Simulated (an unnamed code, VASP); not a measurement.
**SnSe in VASP and in the unnamed code**

INCAR

```
  PREC = Accurate
  ENCUT = 520
  EDIFF = 1E-6
  ISMEAR = 0
  SIGMA = 0.05
  LREAL = False
  LASPH = True
  NELM = 150
  ALGO = Normal
  ISIF = 2
  LWAVE = False
  LCHARG = False
  ISPIN = 2
  MAGMOM = 0.2 0.2
  LORBIT = 11
  GGA = PE
  IVDW = 12
  NBANDS = 21
```

The input KPOINTS:

```
Automatic mesh
0
Gamma
  10 10 10
```

The input POSCAR:

```
SnSe
1.0
    0.0000000000      2.9887688397      2.9887688397
    2.9887688397      0.0000000000      2.9887688397
    2.9887688397      2.9887688397      0.0000000000
Sn Se
1 1
Direct
    0.0000000000      0.0000000000      0.0000000000
    0.4623590829      0.4623590829      0.5376409171
```

Input for the unnamed code:

```yaml
crystal:
  lattice:
    - [0.0, 2.9887688397, 2.9887688397]
    - [2.9887688397, 0.0, 2.9887688397]
    - [2.9887688397, 2.9887688397, 0.0]
  atoms:
    - { symbol: Sn, position: [0.0, 0.0, 0.0], spin: 0.2 }
    - { symbol: Se, position: [0.4623590829, 0.4623590829, 0.5376409171], spin: 0.2 }
basis:
  ecutwfc: 420
kpoints:
  mp_grid: { grid: [10, 10, 10] }
hamiltonian:
  xc: pbe
  dispersion: d3bj
scf:
  occupations: { method: gaussian, width: 0.05 }
output:
  forces: true
  eigenvalues: true
  stress: true
magnetization:
  spin_polarized: true
```

Alike in both runs: task single point; functional PBE; dispersion D3(BJ); k mesh 10 × 10 × 10; occupations gaussian, width 0.05 eV; collinear spin.

|  | VASP | unnamed code |
| --- | --- | --- |
| version | VASP 6.6.1 | unnamed code |
| potentials or method | VASP PAW PBE potentials, release 64 (Sn_d, Se) | scalar-relativistic, plane waves, PAW |
| plane-wave cutoff (eV) | 520 | 420 |
| valence electrons in the cell | 20 | 30 |

The unnamed code gave:

| Quantity | Value |
| --- | --- |
| gap on the k mesh at the Fermi level (eV) | 0.58 |
| pressure (GPa) | 0.8 |
| traceless stress, the component that is largest in VASP (GPa) | 1.16 |
| rms of the force components (eV/Å) | 0.133 |
| net moment per atom (μB) | 0.00 |

**Question.** What did VASP give for the same quantities?

**Answer.** gap on the k mesh at the Fermi level (eV): 0.58; pressure (GPa): 0.8; traceless stress, the component that is largest in VASP (GPa): 1.18; rms of the force components (eV/Å): 0.138; net moment per atom (μB): 0.00.

Atom by atom the forces differ by 0.005 eV/Å (rms over components). VASP's potentials hold 20 valence electrons a cell and the unnamed code's 30, so a difference there can come from the potentials and not from the codes. The unnamed code's warnings: seeded moment not kept.

Run times:

|  | VASP | unnamed code |
| --- | --- | --- |
| wall time | not given | 25 s |
| run on | 1 core | 2 threads |
| processor | Intel Xeon 6975P-C (Granite Rapids) | AMD EPYC (Zen 3) |
| launch command | `mpirun -np 1 vasp_std > vasp.out` | `dft run input.yaml --threads 2 --pin off --max-ram 5120MiB --backend cpu --events-out ev --progress --plain --runs-dir out` |

Each time is that of a single run on a host shared with other jobs, which can slow it. A time includes anything else that the run computed. The unnamed code was a development build.
